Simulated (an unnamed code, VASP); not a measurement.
**Cu3Pt: VASP beside the unnamed code**

```
CELL_PARAMETERS angstrom
3.71000 0.00000 0.00000
0.00000 3.71000 0.00000
0.00000 0.00000 3.71000
ATOMIC_POSITIONS crystal
Cu 0.00240 0.49864 0.49647
Cu 0.49804 0.00236 0.50023
Cu 0.49887 0.49991 0.00028
Pt 0.00023 0.99971 0.00098
```

Alike in both runs: task single point; functional LDA; k mesh 3 × 3 × 3; no spin polarisation.

```csv
,VASP,unnamed code
version,VASP 6.6.1,unnamed code
potentials or method,"VASP PAW LDA potentials, release 64 (Cu, Pt), cutoff 600 eV","plane waves, PAW"
occupations,"methfessel-paxton of order 1, width 0.1 eV","cold, width 0.1 eV"
valence electrons in the cell,43,75
```

|  | VASP | unnamed code | unnamed code less VASP |
| --- | --- | --- | --- |
| rms of the force components (eV/Å) | 0.060 | 0.059 | -0.0009 |

LDA's correlation is that of Perdew and Zunger in VASP and of Perdew and Wang (1992) in the unnamed code. Atom by atom the forces differ by 0.001 eV/Å (rms over components). VASP's potentials hold 43 valence electrons a cell and the unnamed code's 75, so a difference there can come from the potentials and not from the codes.

The k mesh is coarse, so the values compare programs but aren't converged. Neither program's run includes spin-orbit coupling.
